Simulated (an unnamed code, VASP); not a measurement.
## Two plane-wave programs on Na2H3

```
CELL_PARAMETERS angstrom
3.03882 1.75447 4.37122
-3.03882 1.75447 4.37122
0.00000 -3.50893 4.37122
ATOMIC_POSITIONS crystal
Na 0.86886 0.86886 0.86886
Na 0.63114 0.63114 0.63114
Na 0.13114 0.13114 0.13114
Na 0.36886 0.36886 0.36886
H 0.04262 0.45738 0.75000
H 0.75000 0.04262 0.45738
H 0.45738 0.75000 0.04262
H 0.95738 0.54262 0.25000
H 0.25000 0.95738 0.54262
H 0.54262 0.25000 0.95738
```

Alike in both runs: functional PBE; k mesh 6 × 6 × 6; occupations gaussian, width 0.1 eV; no spin polarisation.

The unnamed code relaxed the structure, and its values are those at the end. VASP's run is a single point on that final structure, the one shown.

```csv
,VASP,unnamed code
version,VASP 6.6.1,unnamed code
potentials or method,"VASP PAW PBE potentials, release 64 (Na_pv, H)","scalar-relativistic, plane waves, PAW"
plane-wave cutoff (eV),520,420
valence electrons in the cell,34,42
```

VASP gave:

| Item | Value |
| --- | --- |
| gap on the k mesh at the Fermi level (eV) | none |
| pressure (GPa) | 0.0 |
| rms of the force components (eV/Å) | 0.003 |

**Question.** Which values does the unnamed code return?

**Answer.** gap on the k mesh at the Fermi level (eV): none; pressure (GPa): 0.1; rms of the force components (eV/Å): 0.003.

A gap of «none» marks a metal or a gap that the smearing closes. VASP's potentials hold 34 valence electrons a cell and the unnamed code's 42, so a difference there can come from the potentials and not from the codes.

Cost of the runs:

- unnamed code: 91 s of wall time on 1 thread of an Intel Xeon Platinum 8259CL (Skylake/Cascade Lake), started by `dft run input.yaml --threads 1 --pin off --max-ram 2560MiB --backend cpu --events-out ev --progress --plain --runs-dir out`.

Each run was timed once on a host shared with other jobs, which can slow it. The unnamed code's time covers its whole relaxation, of 8 steps. The unnamed code was a development build.
